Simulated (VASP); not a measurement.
A run of VASP 6.6.1:

POSCAR

```
ZnF2
1.0
    4.5313026454      0.0000000000      0.0000000000
    0.0000000000      4.6853680557      0.0000000000
    0.0000000000      0.0000000000      3.0952125753
Zn F
2 4
Direct
    0.0000000000      0.0000000000      0.0000000000
    0.5000000000      0.5000000000      0.5000000000
    0.2755006563      0.3286840990      0.0000000000
    0.2244993437      0.8286840990      0.5000000000
    0.7244993437      0.6713159010      0.0000000000
    0.7755006563      0.1713159010      0.5000000000
```

INCAR.step1

```
PREC     = Accurate       # precision mode
ENCUT    = 520            # plane-wave cutoff, eV
ISMEAR   = 0              # smearing method
SIGMA    = 0.01           # smearing width, eV
LREAL    = False          # projectors in reciprocal space
LASPH    = True           # aspherical terms in the spheres
NELM     = 100            # most SCF steps
NBANDS   = 35             # bands
GGA      = PE             # functional
ALGO     = Normal         # electronic algorithm
EDIFF    = 1E-4           # SCF threshold, eV
LWAVE    = True           # write WAVECAR
LCHARG   = False          # write CHGCAR
```

The input INCAR.step2:

```
PREC     = Accurate       # precision mode
ENCUT    = 520            # plane-wave cutoff, eV
EDIFF    = 1E-6           # SCF threshold, eV
ISMEAR   = 0              # smearing method
SIGMA    = 0.01           # smearing width, eV
LREAL    = False          # projectors in reciprocal space
LASPH    = True           # aspherical terms in the spheres
NELM     = 100            # most SCF steps
ALGO     = Normal         # electronic algorithm
ISIF     = 2              # what is computed and relaxed
LWAVE    = False          # write WAVECAR
LCHARG   = True           # write CHGCAR
METAGGA  = R2SCAN         # meta-GGA
LMIXTAU  = True         
LELF     = True           # ELF
LVHAR    = True         
NBANDS   = 35             # bands
ISTART   = 1
```

Contents of KPOINTS:

```
Automatic mesh
0
Gamma
  6 6 8
```

Potentials or basis: VASP PAW PBE potentials, release 64 (Zn, F).

The run is started by

```console
$ cat potpaw_PBE.64/Zn/POTCAR potpaw_PBE.64/F/POTCAR > POTCAR
$ cp INCAR.step1 INCAR
$ mpirun -np 1 vasp_std > vasp.out
$ cp INCAR.step2 INCAR
$ mpirun -np 1 vasp_std > vasp.out
```

Hardware: 1 thread of Intel(R) Xeon(R) Platinum 8488C (Sapphire Rapids), with other jobs on the host.

Problem. How long does it take, and how much memory?

Solution. Wall time 5.9 min on 1 thread of Intel(R) Xeon(R) Platinum 8488C (Sapphire Rapids) (shared host), peak memory 0.27 GiB. Counts: k points 80.
